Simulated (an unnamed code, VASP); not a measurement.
ScI: VASP beside the unnamed code

```xyz
2
Lattice="4.0215 0.0000 0.0000 0.0000 4.0215 0.0000 0.0000 0.0000 4.0215" Properties=species:S:1:pos:R:3 pbc="T T T"
I     2.0107    2.0107    2.0107
Sc    0.0000    0.0000    0.0000
```

Alike in both runs: task single point; functional r2SCAN; k mesh 8 × 8 × 8; occupations fermi-dirac, width 0.0609 eV; no spin polarisation.

```csv
,VASP,unnamed code
version,VASP 6.6.1,unnamed code
potentials or method,"VASP PAW PBE potentials, release 64 (I, Sc_sv), cutoff 550 eV",PAW plane waves
valence electrons in the cell,18,28
```

```csv
,VASP,unnamed code,unnamed code less VASP
pressure (GPa),-8.3,-8.3,-0.04
```

VASP's potentials were made for PBE, not for r2SCAN. The functional is the same, so the differences come from potentials, cutoffs and numerics. VASP's potentials hold 18 valence electrons a cell and the unnamed code's 28, so a difference there can come from the potentials and not from the codes.

Neither program's run includes spin-orbit coupling.
